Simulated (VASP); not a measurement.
# SrCoN2 (P4/mmm) in VASP: further runs

SrCoN2 is run at these levels: PBE; tasks: single point, relaxation of cell and atoms.

Everything below comes from runs of VASP 6.6.1. Logs are shortened: lines on timing, memory, paths and dates and some standing lists are left out, and cuts for length are marked.

### 1 The cell of the first run

Symmetry: P4/mmm, No. 123, tetragonal system. The conventional cell has a = 3.715 Å, b = 3.715 Å, c = 3.939 Å, α = 90.00°, β = 90.00°, γ = 90.00°. Sr (site symmetry 4/mmm) has 8 N at 2.71 Å and 8 Co at 3.28 Å and 6 Sr at 3.72 to 3.94 Å within 4.0 Å. Within 2.5 Å of Co (site symmetry 4/mmm) lie 4 N at 1.86 Å. Within 2.5 Å of N (site symmetry mmm) lie 2 Co at 1.86 Å.

### 2 Single point, PBE, collinear spin, ferromagnetic start

Input file INCAR:

```
ALGO = Normal
EDIFF = 1E-6
ENCUT = 520
GGA = PE
ISIF = 2
ISMEAR = 0
ISPIN = 2
LASPH = T
LCHARG = T
LELF = T
LMAXMIX = 4
LORBIT = 11
LREAL = F
LVHAR = T
LWAVE = F
MAGMOM = 0 3 0 0
NBANDS = 26
NELM = 150
PREC = Accurate
SIGMA = 0.1
```

Input file KPOINTS:

```
k-points
0
Gamma
  4 4 4
```

Input file POSCAR:

```
SrCoN2
1.0
    3.7151162651      0.0000000000      0.0000000000
    0.0000000000      3.7151162651      0.0000000000
    0.0000000000      0.0000000000      3.9387704093
Sr Co N
1 1 2
Direct
    0.5000000000      0.5000000000      0.5000000000
    0.0000000000      0.0000000000      0.0000000000
    0.5000000000      0.0000000000      0.0000000000
    0.0000000000      0.5000000000      0.0000000000
```

Potentials or basis: VASP PAW PBE potentials, release 64 (Sr_sv, Co, N).

Launch:

```sh
cat potpaw_PBE.64/Sr_sv/POTCAR potpaw_PBE.64/Co/POTCAR potpaw_PBE.64/N/POTCAR > POTCAR
mpirun -np 1 vasp_std > vasp.out
```

OUTCAR:

```text
EDIFF = 1E-6
   ENCUT = 520
   GGA = PE
   ISIF = 2
   ISMEAR = 0
   ISPIN = 2
   LASPH = T
   LORBIT = 11
   LREAL = F
   NELM = 150
   PREC = Accurate

 ion  position               nearest neighbor table
   1  0.500  0.500  0.500-   3 2.71   4 2.71   3 2.71   4 2.71   3 2.71   3 2.71   4 2.71   4 2.71
                             2 3.28   2 3.28   2 3.28   2 3.28   2 3.28   2 3.28   2 3.28   2 3.28
   2  0.000  0.000  0.000-   3 1.86   4 1.86   4 1.86   3 1.86   1 3.28   1 3.28   1 3.28   1 3.28
                             1 3.28   1 3.28   1 3.28   1 3.28
   3  0.500  0.000  0.000-   2 1.86   2 1.86   1 2.71   1 2.71   1 2.71   1 2.71
   4  0.000  0.500  0.000-   2 1.86   2 1.86   1 2.71   1 2.71   1 2.71   1 2.71

  LATTYP: Found a simple tetragonal cell.
 ALAT       =     3.7151162651
 C/A-ratio  =     1.0602011157

  Lattice vectors:

 A1 = (   3.7151162651,   0.0000000000,   0.0000000000)
 A2 = (   0.0000000000,   3.7151162651,   0.0000000000)
 A3 = (   0.0000000000,   0.0000000000,   3.9387704093)

Analysis of symmetry for initial positions (statically):
=====================================================================
 Subroutine PRICEL returns:
 Original cell was already a primitive cell.

 Routine SETGRP: Setting up the symmetry group for a
 simple tetragonal supercell.

 Subroutine GETGRP returns: Found 16 space group operations
 (whereof 16 operations were pure point group operations)
 out of a pool of 16 trial point group operations.

The static configuration has the point symmetry D_4h.

Analysis of symmetry for dynamics (positions and initial velocities):
=====================================================================
 Subroutine PRICEL returns:
 Original cell was already a primitive cell.

 Routine SETGRP: Setting up the symmetry group for a
 simple tetragonal supercell.

 Subroutine GETGRP returns: Found 16 space group operations
 (whereof 16 operations were pure point group operations)
 out of a pool of 16 trial point group operations.

The dynamic configuration has the point symmetry D_4h.

Analysis of structural, dynamic, and magnetic symmetry:
=====================================================================
 Subroutine PRICEL returns:
 Original cell was already a primitive cell.

 Routine SETGRP: Setting up the symmetry group for a
 simple tetragonal supercell.

 Subroutine GETGRP returns: Found 16 space group operations
 (whereof 16 operations were pure point group operations)
 out of a pool of 16 trial point group operations.

The overall configuration has the point symmetry D_4h.

 Subroutine INISYM returns: Found 16 space group operations
 (whereof 16 operations are pure point group operations),
 and found     1 'primitive' translations

----------------------------------------------------------------------------------------

                                     Primitive cell

  volume of cell :      54.3633

  direct lattice vectors                    reciprocal lattice vectors
     3.715116265  0.000000000  0.000000000     0.269170580  0.000000000  0.000000000
     0.000000000  3.715116265  0.000000000     0.000000000  0.269170580  0.000000000
     0.000000000  0.000000000  3.938770409     0.000000000  0.000000000  0.253886339

  length of vectors
     3.715116265  3.715116265  3.938770409     0.269170580  0.269170580  0.253886339

  position of ions in fractional coordinates (direct lattice)
     0.500000000  0.500000000  0.500000000
     0.000000000  0.000000000  0.000000000
     0.500000000  0.000000000  0.000000000
     0.000000000  0.500000000  0.000000000

  ion indices of the primitive-cell ions
   primitive index   ion index
                 1           1
                 2           2
                 3           3
                 4           4

----------------------------------------------------------------------------------------

 KPOINTS: k-points

Automatic generation of k-mesh.
 Grid dimensions read from file:
 generate k-points for:    4    4    4

 Generating k-lattice:

  Cartesian coordinates                     Fractional coordinates (reciprocal lattice)
     0.067292645  0.000000000  0.000000000     0.250000000  0.000000000  0.000000000
     0.000000000  0.067292645  0.000000000     0.000000000  0.250000000  0.000000000
     0.000000000  0.000000000  0.063471585     0.000000000  0.000000000  0.250000000

  Length of vectors
     0.067292645  0.067292645  0.063471585

  Shift w.r.t. Gamma in fractional coordinates (k-lattice)
     0.000000000  0.000000000  0.000000000

 Subroutine IBZKPT returns following result:
 ===========================================

 Found     18 irreducible k-points:

 Following reciprocal coordinates:
            Coordinates               Weight
  0.000000  0.000000  0.000000      1.000000
  0.250000  0.000000  0.000000      4.000000
  0.500000  0.000000  0.000000      2.000000
  0.250000  0.250000  0.000000      4.000000
  0.500000  0.250000  0.000000      4.000000
  0.500000  0.500000  0.000000      1.000000
[... 10 lines left out ...]
  0.500000  0.250000  0.500000      4.000000
  0.500000  0.500000  0.500000      1.000000
   k-points           NKPTS =     18   k-points in BZ     NKDIM =     18   number of bands    NBANDS=     26
   number of dos      NEDOS =    301   number of ions     NIONS =      4
   total plane-waves  NPLWV =  23520
   dimension x,y,z NGX =    28 NGY =   28 NGZ =   30
   dimension x,y,z NGXF=    56 NGYF=   56 NGZF=   60
   ions per type =               1   1   2
   NGX,Y,Z   is equivalent  to a cutoff of  12.53, 12.53, 12.66 a.u.
   NGXF,Y,Z  is equivalent  to a cutoff of  25.06, 25.06, 25.32 a.u.
 SYSTEM =  unknown system
   PREC   = accura    normal or accurate (medium, high low for compatibility)
   ISTART =      0    job   : 0-new  1-cont  2-samecut
   ICHARG =      2    charge: 1-file 2-atom 10-const
   ISPIN  =      2    spin polarized calculation?
   LNONCOLLINEAR =      F non collinear calculations
   LSORBIT =      F    spin-orbit coupling
   LASPH  =      T    aspherical Exc in radial PAW
   ENCUT  =  520.0 eV  38.22 Ry    6.18 a.u.   6.91  6.91  7.32*2*pi/ulx,y,z
   NELM   =    150;   NELMIN=  2; NELMDL= -5     # of ELM steps
   EDIFF  = 0.1E-05   stopping-criterion for ELM
   LREAL  =      F    real-space projection
   EDIFFG = 0.1E-04   stopping-criterion for IOM
   NSW    =      0    number of steps for IOM
   IBRION =     -1    ionic relax: 0-MD 1-quasi-New 2-CG
   NFREE  =      0    steps in history (QN), initial steepest desc. (CG)
   ISIF   =      2    stress and relaxation
   ISYM   =      2    0-nonsym 1-usesym 2-fastsym
   POTIM  = 0.5000    time-step for ionic-motion
   TEBEG  =    0.0;   TEEND  =   0.0 temperature during run
   PSTRESS=    0.0 pullay stress
   NELECT =      29.0000    total number of electrons
   NUPDOWN=      -1.0000    fix difference up-down
   EMIN   =  10.00;   EMAX   =-10.00  energy-range for DOS
   EFERMI =   0.00;   METHOD = LEGACY
   ISMEAR =     0;   SIGMA  =   0.10  broadening in eV -4-tet -1-fermi 0-gaus
   EFERMI_NEDOS =   21; number of points for ismear=-14 and -15
   IALGO  =     38    algorithm
   IMIX   =      4    mixing-type and parameters
     AMIX     =   0.40;   BMIX     =  1.00
     AMIX_MAG =   1.60;   BMIX_MAG =  1.00
  volume/ion in A,a.u.               =      13.59        91.72
  Fermi-wavevector in a.u.,A,eV,Ry     =   1.327717  2.509022 23.984808  1.762834
  Thomas-Fermi vector in A             =   2.457009
   LORBIT       =     11    0 simple, 1 ext, 2 COOP (PROOUT), +10 PAW based schemes
   GGA     = PE    functional components
   LHFCALC =     F    Hartree Fock is set to
   AEXX    =    0.0000 exact exchange contribution
   IVDW    =     0    specifies the selected vdW correction
   LEPSILON=     F    determine dielectric tensor
   LRPA    =     F    only Hartree local field effects (RPA)
 spin polarized calculation
 Gauss-broadening in eV      SIGMA  =   0.10
  energy-cutoff  :      520.00
  volume of cell :       54.36
 maximum number of plane-waves:      1486
 NGX is ok and might be reduce to    28

 number of electron      28.9999992 magnetization       0.7136808

 Free energy of the ion-electron system (eV)
  ---------------------------------------------------
  ext. energy  EPLUGINS =         0.00000000
  ---------------------------------------------------
  free energy    TOTEN  =       -25.62079722 eV

  energy without entropy =      -25.59957937  energy(sigma->0) =      -25.61018829

 E-fermi :   4.7570     XC(G=0): -10.9238

 val. band max:        4.7358655907   @ k =   0.2500   0.2500   0.2500
 cond. band min:       4.7682117863   @ k =   0.0000   0.0000   0.5000
 fundamental gap:      0.0323461956
 Fermi energy:         4.7569990294

 spin component 1

 k-point     1 :       0.0000    0.0000    0.0000
  band No.  band energies     occupation
      1     -29.0905      1.00000
      2     -11.0879      1.00000
      3     -11.0866      1.00000
      4     -11.0866      1.00000
      5     -10.5499      1.00000
      6      -8.4245      1.00000
[... 18 lines left out ...]
     25      16.5930      0.00000
     26      17.4966      0.00000

 k-point     2 :       0.2500    0.0000    0.0000
  band No.  band energies     occupation
      1     -29.0725      1.00000
      2     -11.6834      1.00000
      3     -11.0639      1.00000
      4     -11.0443      1.00000
      5      -9.8531      1.00000
      6      -8.3711      1.00000
[... 18 lines left out ...]
     25      16.5242      0.00000
[... 434 lines left out ...]
     25      17.5965      0.00000
     26      18.4425      0.00000

 k-point    18 :       0.5000    0.5000    0.5000
  band No.  band energies     occupation
      1     -29.0018      1.00000
      2     -11.4685      1.00000
      3     -11.4685      1.00000
      4     -11.3144      1.00000
      5      -8.8301      1.00000
      6      -8.8301      1.00000
[... 18 lines left out ...]
     25      15.6345      0.00000
     26      17.1657      0.00000
 Fermi energy:         4.7569990294

 spin component 2

 k-point     1 :       0.0000    0.0000    0.0000
  band No.  band energies     occupation
      1     -29.0870      1.00000
      2     -11.0852      1.00000
      3     -11.0852      1.00000
      4     -11.0777      1.00000
      5     -10.3138      1.00000
      6      -8.1613      1.00000
[... 18 lines left out ...]
     25      16.6489      0.00000
     26      17.4620      0.00000

 k-point     2 :       0.2500    0.0000    0.0000
  band No.  band energies     occupation
      1     -29.0690      1.00000
      2     -11.6418      1.00000
      3     -11.0624      1.00000
      4     -11.0346      1.00000
      5      -9.6390      1.00000
      6      -8.1214      1.00000
[... 18 lines left out ...]
     25      16.5554      0.00000
[... 434 lines left out ...]
     25      17.7145      0.00000
     26      18.4559      0.00000

 k-point    18 :       0.5000    0.5000    0.5000
  band No.  band energies     occupation
      1     -28.9988      1.00000
      2     -11.4671      1.00000
      3     -11.4671      1.00000
      4     -11.2943      1.00000
      5      -8.5664      1.00000
      6      -8.5664      1.00000
[... 18 lines left out ...]
     25      15.6561      0.00000
     26      17.1512      0.00000

------------------------ aborting loop because EDIFF is reached ----------------------------------------

  FORCE on cell =-STRESS in cart. coord.  units (eV):
  Direction    XX          YY          ZZ          XY          YZ          ZX
  --------------------------------------------------------------------------------------
  -------------------------------------------------------------------------------------
  Total       -0.7359841     -0.7359841     -0.0876442      0.0000000      0.0000000      0.0000000
  in kB      -21.6906975    -21.6906975     -2.5830222      0.0000000      0.0000000      0.0000000
  external PRESSURE =     -15.3214724 kB  Pullay stress =       0.0000000 kB

 VOLUME and BASIS-vectors are now :
 -----------------------------------------------------------------------------
  energy-cutoff  :      520.00
  volume of cell :       54.36
      direct lattice vectors                 reciprocal lattice vectors
     3.715116265  0.000000000  0.000000000     0.269170580  0.000000000  0.000000000
     0.000000000  3.715116265  0.000000000     0.000000000  0.269170580  0.000000000
     0.000000000  0.000000000  3.938770409     0.000000000  0.000000000  0.253886339

 POSITION                                       TOTAL-FORCE (eV/Angst)
 -----------------------------------------------------------------------------------
      1.85756      1.85756      1.96939         0.000000      0.000000      0.000000
      0.00000      0.00000      0.00000         0.000000      0.000000      0.000000
      1.85756      0.00000      0.00000         0.000000      0.000000      0.000000
      0.00000      1.85756      0.00000         0.000000      0.000000      0.000000
 -----------------------------------------------------------------------------------
    total drift:                               -0.000000      0.000000     -0.000000

  FREE ENERGIE OF THE ION-ELECTRON SYSTEM (eV)
  ---------------------------------------------------
  free  energy   TOTEN  =       -25.6207972155 eV

  energy  without entropy=      -25.5995793724  energy(sigma->0) =      -25.61018829

 total charge

# of ion       s       p       d       tot
------------------------------------------
    1        2.010   5.804   0.268   8.082
    2        0.490   0.711   7.310   8.512
    3        1.283   2.319   0.000   3.603
    4        1.283   2.319   0.000   3.603
--------------------------------------------------
tot          5.067  11.154   7.578  23.799

 magnetization (x)

# of ion       s       p       d       tot
------------------------------------------
    1       -0.000   0.003   0.000   0.004
    2       -0.001   0.002   0.343   0.344
    3        0.004   0.134   0.000   0.139
    4        0.004   0.134   0.000   0.139
--------------------------------------------------
tot          0.008   0.274   0.343   0.625
```

It took 47 s on 1 thread of Intel Xeon 6975P-C (Granite Rapids), shared host; peak memory 0.2 GiB.

Results:

* Free energy: -25.6208 eV
* Pressure: -1.5 GPa
* Net moment: 0.71 μB per cell
* Site moments: Sr +0.00; Co +0.34; N +0.14 μB
* Valence electrons inside the program's atomic spheres: Sr 8.08; Co 8.51; N 3.60

Stress tensor (GPa, compression positive):
```
-2.17  0.00  0.00
 0.00 -2.17  0.00
 0.00  0.00 -0.26
```

Caveat: the k points lie up to 0.42 Å⁻¹ apart; a cell with one magnetic atom can't hold antiferromagnetic order, which such compounds often take. With open d or f shells a metallic result of PBE can be an artefact of self-interaction; +U or a hybrid may open a gap.

### 3 Single point, PBE, collinear spin, ferromagnetic start

This run uses another cell than the first one, of 15.49 Å³/atom.

Input file INCAR:

```
SYSTEM = SrCoN2
  PREC = Accurate
  ENCUT = 520
  EDIFF = 1E-7
  ISMEAR = 0
  SIGMA = 0.1
  LREAL = .False.
  LASPH = .True.
  NELM = 150
  ALGO = Normal
  ISIF = 2
  LWAVE = .False.
  LCHARG = .False.
  ISPIN = 2
  MAGMOM = 0 3 0 0
  LORBIT = 11
  LMAXMIX = 4
  GGA = PE
  NBANDS = 26
```

Input file KPOINTS:

```
Automatic mesh
0
Gamma
  4 4 4
  0 0 0
```

Input file POSCAR:

```
SrCoN2
1.0
    4.0590000000      0.0000000000      0.0000000000
    0.0000000000      4.0590000000      0.0000000000
    0.0000000000      0.0000000000      3.7606540700
Sr Co N
1 1 2
Direct
    0.5000000000      0.5000000000      0.5000000000
    0.0000000000      0.0000000000      0.0000000000
    0.5000000000      0.0000000000      0.0000000000
    0.0000000000      0.5000000000      0.0000000000
```

Potentials or basis: VASP PAW PBE potentials, release 64 (Sr_sv, Co, N).

Launch:

```sh
cat potpaw_PBE.64/Sr_sv/POTCAR potpaw_PBE.64/Co/POTCAR potpaw_PBE.64/N/POTCAR > POTCAR
mpirun -np 1 vasp_std > vasp.out
```

Run time: 62 s. Hardware: 1 thread of Intel Xeon 6975P-C (Granite Rapids), shared host; peak memory 0.21 GiB.

The run converged. Its results:

```yaml
Free_energy: -24.9824 eV
Pressure: -13.2 GPa
Net_moment: 3.45 μB per cell
Site_moments: Sr +0.03; Co +1.80; N +0.57 μB
Valence_electrons_inside_the_program's_atomic_spheres: Sr 8.02; Co 7.96; N 3.53
```

Stress tensor (GPa, compression positive):
```
-18.99   0.00   0.00
  0.00 -18.99   0.00
  0.00   0.00  -1.55
```

Levels at points of the mesh, in eV from the Fermi level:
Spin up:
```csv
k point,band 14,band 15,band 16,band 17,band 18,band 19
"(0.00, 0.00, 0.00)",-1.57,-0.79,-0.47,-0.47,2.09,5.05
"(0.50, 0.00, 0.00)",-1.96,-0.48,-0.03,-0.01,4.20,5.74
"(0.50, 0.50, 0.00)",-0.36,-0.36,-0.24,3.25,5.38,7.03
"(0.00, 0.00, 0.50)",-1.54,-1.53,-0.64,-0.64,4.53,6.68
"(0.50, 0.00, 0.50)",-1.55,-0.91,-0.73,0.42,4.27,5.91
"(0.50, 0.50, 0.50)",-0.27,-0.27,-0.03,1.28,3.28,6.88
```
Spin down:
| k point | band 9 | band 10 | band 11 | band 12 | band 13 | band 14 | band 15 | band 16 |
| --- | --- | --- | --- | --- | --- | --- | --- | --- |
| (0.00, 0.00, 0.00) | -1.32 | -0.81 | -0.78 | -0.34 | -0.34 | 0.15 | 0.36 | 0.91 |
| (0.50, 0.00, 0.00) | -1.86 | -1.60 | -1.07 | -1.02 | -0.98 | -0.30 | 1.33 | 1.55 |
| (0.50, 0.50, 0.00) | -3.63 | -2.01 | -2.01 | -1.11 | 0.78 | 1.35 | 1.35 | 1.55 |
| (0.00, 0.00, 0.50) | -2.84 | -1.21 | -0.75 | -0.46 | -0.46 | -0.11 | 0.20 | 0.48 |
| (0.50, 0.00, 0.50) | -2.37 | -1.80 | -1.32 | -0.58 | -0.12 | -0.05 | 1.05 | 1.09 |
| (0.50, 0.50, 0.50) | -2.88 | -2.06 | -2.06 | 0.10 | 1.14 | 1.29 | 1.41 | 1.41 |

Caveat: the k points lie up to 0.42 Å⁻¹ apart; a cell with one magnetic atom can't hold antiferromagnetic order, which such compounds often take. With open d or f shells a metallic result of PBE can be an artefact of self-interaction; +U or a hybrid may open a gap.

(Continued in part 2 of 2.)
